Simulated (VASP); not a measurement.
# Zn (P6_3/mmc) in VASP: a series of runs

The runs below take Zn through single point, with LDA.

Program: VASP 6.6.1. These are calculated values, not measurements. Logs are shortened: lines on timing, memory, paths and dates and some standing lists are left out, and cuts for length are marked.

## 1. The cell of the first run

Symmetry: P6_3/mmc, No. 194, hexagonal system. The conventional cell has a = 2.643 Å, b = 2.643 Å, c = 4.916 Å, α = 90.00°, β = 90.00°, γ = 120.00°. Zn (site symmetry -6m2) has 12 Zn at 2.64 to 2.89 Å within 3.5 Å.

## 2. Single point, LDA

INCAR reads:

```
PREC = Accurate
ENCUT = 500
EDIFF = 1E-6
ISMEAR = 0
SIGMA = 0.02
LREAL = False
LASPH = True
NELM = 120
ALGO = Normal
ISIF = 2
LWAVE = False
LCHARG = True
LELF = True
LVHAR = True
NBANDS = 19
GGA_COMPAT = False
```

KPOINTS reads:

```
regular mesh
0
Gamma
  14 14 7
```

POSCAR reads:

```
Zn
1.0
    2.6430284590      0.0000000000      0.0000000000
   -1.3215142295      2.2889299586      0.0000000000
    0.0000000000      0.0000000000      4.9158349541
Zn
2
Direct
    0.3333333333      0.6666666667      0.2500000000
    0.6666666667      0.3333333333      0.7500000000
```

Potentials or basis: VASP PAW LDA potentials, release 64 (Zn).

Run with:

```bash
$ cat potpaw_LDA.64/Zn/POTCAR > POTCAR
$ mpirun -np 1 vasp_std > vasp.out
```

OUTCAR:

```text
PREC = Accurate
   ENCUT = 500
   EDIFF = 1E-6
   ISMEAR = 0
   LREAL = False
   LASPH = True
   NELM = 120
   ISIF = 2

 ion  position               nearest neighbor table
   1  0.333  0.667  0.250-   2 2.89   2 2.89   2 2.89   2 2.89   2 2.89   2 2.89
   2  0.667  0.333  0.750-   1 2.89   1 2.89   1 2.89   1 2.89   1 2.89   1 2.89

  LATTYP: Found a hexagonal cell.
 ALAT       =     2.6430284590
 C/A-ratio  =     1.8599250936

  Lattice vectors:

 A1 = (   2.6430284590,   0.0000000000,   0.0000000000)
 A2 = (  -1.3215142295,   2.2889299586,   0.0000000000)
 A3 = (   0.0000000000,   0.0000000000,   4.9158349541)

Analysis of symmetry for initial positions (statically):
=====================================================================
 Subroutine PRICEL returns:
 Original cell was already a primitive cell.

 Routine SETGRP: Setting up the symmetry group for a
 hexagonal supercell.

 Subroutine GETGRP returns: Found 24 space group operations
 (whereof 12 operations were pure point group operations)
 out of a pool of 24 trial point group operations.

The static configuration has the point symmetry D_3d.
 The point group associated with its full space group is D_6h.

Analysis of symmetry for dynamics (positions and initial velocities):
=====================================================================
 Subroutine PRICEL returns:
 Original cell was already a primitive cell.

 Routine SETGRP: Setting up the symmetry group for a
 hexagonal supercell.

 Subroutine GETGRP returns: Found 24 space group operations
 (whereof 12 operations were pure point group operations)
 out of a pool of 24 trial point group operations.

The dynamic configuration has the point symmetry D_3d.
 The point group associated with its full space group is D_6h.

 Subroutine INISYM returns: Found 24 space group operations
 (whereof 12 operations are pure point group operations),
 and found     1 'primitive' translations

----------------------------------------------------------------------------------------

                                     Primitive cell

  volume of cell :      29.7394

  direct lattice vectors                    reciprocal lattice vectors
     2.643028459  0.000000000  0.000000000     0.378353853  0.218442682  0.000000000
    -1.321514229  2.288929959  0.000000000     0.000000000  0.436885365  0.000000000
     0.000000000  0.000000000  4.915834954     0.000000000  0.000000000  0.203424242

  length of vectors
     2.643028459  2.643028606  4.915834954     0.436885389  0.436885365  0.203424242
[... 73 lines left out ...]
   ISTART =      0    job   : 0-new  1-cont  2-samecut
   ICHARG =      2    charge: 1-file 2-atom 10-const
   ISPIN  =      1    spin polarized calculation?
   LNONCOLLINEAR =      F non collinear calculations
   LSORBIT =      F    spin-orbit coupling
   LASPH  =      T    aspherical Exc in radial PAW
   ENCUT  =  500.0 eV  36.75 Ry    6.06 a.u.   4.82  4.82  8.96*2*pi/ulx,y,z
   NELM   =    120;   NELMIN=  2; NELMDL= -5     # of ELM steps
   EDIFF  = 0.1E-05   stopping-criterion for ELM
   LREAL  =      F    real-space projection
[... 7 lines left out ...]
   TEBEG  =    0.0;   TEEND  =   0.0 temperature during run
   PSTRESS=    0.0 pullay stress
   NELECT =      24.0000    total number of electrons
   NUPDOWN=      -1.0000    fix difference up-down
   EMIN   =  10.00;   EMAX   =-10.00  energy-range for DOS
   EFERMI =   0.00;   METHOD = LEGACY
   ISMEAR =     0;   SIGMA  =   0.02  broadening in eV -4-tet -1-fermi 0-gaus
   EFERMI_NEDOS =   21; number of points for ismear=-14 and -15
   IALGO  =     38    algorithm
   IMIX   =      4    mixing-type and parameters
     AMIX     =   0.40;   BMIX     =  1.00
     AMIX_MAG =   1.60;   BMIX_MAG =  1.00
  volume/ion in A,a.u.               =      14.87       100.35
  Fermi-wavevector in a.u.,A,eV,Ry     =   1.524175  2.880272 31.607803  2.323108
  Thomas-Fermi vector in A             =   2.632517
   LORBIT       =      0    0 simple, 1 ext, 2 COOP (PROOUT), +10 PAW based schemes
   GGA     = CA    functional components
   LHFCALC =     F    Hartree Fock is set to
   AEXX    =    0.0000 exact exchange contribution
   IVDW    =     0    specifies the selected vdW correction
   LEPSILON=     F    determine dielectric tensor
   LRPA    =     F    only Hartree local field effects (RPA)
 non-spin polarized calculation
 Gauss-broadening in eV      SIGMA  =   0.02
  energy-cutoff  :      500.00
  volume of cell :       29.74
 maximum number of plane-waves:       768
 NGX is ok and might be reduce to    20

 number of electron      24.0000008 magnetization

 Free energy of the ion-electron system (eV)
  ---------------------------------------------------
  ext. energy  EPLUGINS =         0.00000000
  ---------------------------------------------------
  free energy    TOTEN  =        -3.68737284 eV

  energy without entropy =       -3.68709587  energy(sigma->0) =       -3.68723435

 E-fermi :   2.9674     XC(G=0): -12.0065

 val. band max:        2.9459110361   @ k =   0.3571   0.1429   0.1429
 cond. band min:       2.9686580550   @ k =   0.2143   0.1429   0.0000
 fundamental gap:      0.0227470189
 Fermi energy:         2.9673810584

 k-point     1 :       0.0000    0.0000    0.0000
  band No.  band energies     occupation
      1      -7.5437      2.00000
      2      -5.7419      2.00000
      3      -5.0204      2.00000
      4      -4.7783      2.00000
      5      -4.7783      2.00000
      6      -4.7268      2.00000
[... 505 lines left out ...]
      6      -4.7764      2.00000
[... 11 lines left out ...]
     18      10.3281      0.00000
     19      12.4175      0.00000

 [... further k-points ...]

------------------------ aborting loop because EDIFF is reached ----------------------------------------

  FORCE on cell =-STRESS in cart. coord.  units (eV):
  Direction    XX          YY          ZZ          XY          YZ          ZX
  --------------------------------------------------------------------------------------
  -------------------------------------------------------------------------------------
  Total       -1.2591105     -1.2591106     -1.4274076      0.0000000     -0.0000000      0.0000000
  in kB      -67.8332738    -67.8332839    -76.9001094      0.0000000     -0.0000000      0.0000000
  external PRESSURE =     -70.8555557 kB  Pullay stress =       0.0000000 kB

 VOLUME and BASIS-vectors are now :
 -----------------------------------------------------------------------------
  energy-cutoff  :      500.00
  volume of cell :       29.74
      direct lattice vectors                 reciprocal lattice vectors
     2.643028459  0.000000000  0.000000000     0.378353853  0.218442682  0.000000000
    -1.321514229  2.288929959  0.000000000     0.000000000  0.436885365  0.000000000
     0.000000000  0.000000000  4.915834954     0.000000000  0.000000000  0.203424242

 POSITION                                       TOTAL-FORCE (eV/Angst)
 -----------------------------------------------------------------------------------
     -0.00000      1.52595      1.22896        -0.000000     -0.000000      0.000000
      1.32151      0.76298      3.68688         0.000000      0.000000     -0.000000
 -----------------------------------------------------------------------------------
    total drift:                               -0.000000      0.000000      0.000000

  FREE ENERGIE OF THE ION-ELECTRON SYSTEM (eV)
  ---------------------------------------------------
  free  energy   TOTEN  =        -3.6873728399 eV

  energy  without entropy=       -3.6870958655  energy(sigma->0) =       -3.68723435
```

stdout:

```text
POSCAR found type information on POSCAR Zn
 POSCAR found :  1 types and       2 ions
 scaLAPACK will be used
 LDA part: xc-table for (Slater(with rela. corr.)+CA(PZ))
 , standard interpolation
 POSCAR, INCAR and KPOINTS ok, starting setup
 FFT: planning ... GRIDC
 FFT: planning ... GRID_SOFT
 FFT: planning ... GRID
 WAVECAR not read
 entering main loop
```

It took 44 s on 1 thread of Intel Xeon 8481C, shared host; peak memory 0.16 GiB.

Results:

| Property | Result |
| --- | --- |
| Free energy | -3.6874 eV |
| Pressure | -7.1 GPa |
| Band gap on the k mesh | zero (bands 12 and 13 overlap by 4.52 eV) |

Stress tensor (GPa, compression positive):
```
-6.78  0.00  0.00
 0.00 -6.78  0.00
 0.00  0.00 -7.69
```

Caveat: the cell stands under tension.

## 3. Single point, LDA

This run uses another cell than the first one, of 16.25 Å³/atom.

INCAR reads:

```
ALGO     = Normal         # electronic algorithm
EDIFF    = 1E-6           # SCF threshold, eV
ENCUT    = 500            # plane-wave cutoff, eV
GGA      = CA             # functional
GGA_COMPAT= False        
ISIF     = 2              # what is computed and relaxed
ISMEAR   = 0              # smearing method
LASPH    = True           # aspherical terms in the spheres
LCHARG   = False          # write CHGCAR
LREAL    = False          # projectors in reciprocal space
LWAVE    = False          # write WAVECAR
NBANDS   = 19             # bands
NELM     = 120            # most SCF steps
PREC     = Accurate       # precision mode
SIGMA    = 0.02           # smearing width, eV
```

KPOINTS reads:

```
k-points
0
Gamma
  14 14 7
```

POSCAR reads:

```
Zn
1.0
    2.7223662359      0.0000000000      0.0000000000
   -1.3611831179      2.3576384939      0.0000000000
    0.0000000000      0.0000000000      5.0633972761
Zn
2
Direct
    0.3333333333      0.6666666667      0.2500000000
    0.6666666667      0.3333333333      0.7500000000
```

Potentials or basis: VASP PAW LDA potentials, release 64 (Zn).

Run with:

```bash
$ cat potpaw_LDA.64/Zn/POTCAR > POTCAR
$ mpirun -np 1 vasp_std > vasp.out
```

Run time: 22 s. Hardware: 1 thread of Intel Xeon 8481C, shared host; peak memory 0.16 GiB.

The run converged. Its results:

| Property | Result |
| --- | --- |
| Free energy | -3.5254 eV |
| Pressure | -11.3 GPa |
| Band gap on the k mesh | zero (bands 12 and 13 overlap by 4.49 eV) |

Stress tensor (GPa, compression positive):
```
-12.50   0.00   0.00
  0.00 -12.50   0.00
  0.00   0.00  -8.94
```

Levels at points of the mesh, in eV from the Fermi level:
```csv
k point,band 8,band 9,band 10,band 11,band 12,band 13,band 14,band 15,band 16,band 17
"(0.00, 0.00, 0.00)",-7.24,-7.24,-7.06,-7.06,-3.27,-3.14,12.89,16.47,16.47,16.60
"(0.50, 0.00, 0.00)",-7.07,-6.90,-6.88,-2.60,-2.13,2.41,3.48,3.60,5.63,9.69
```

Caveat: the cell stands under tension.

The gap in the log of VASP goes by the Fermi energy; the results here count the filled bands.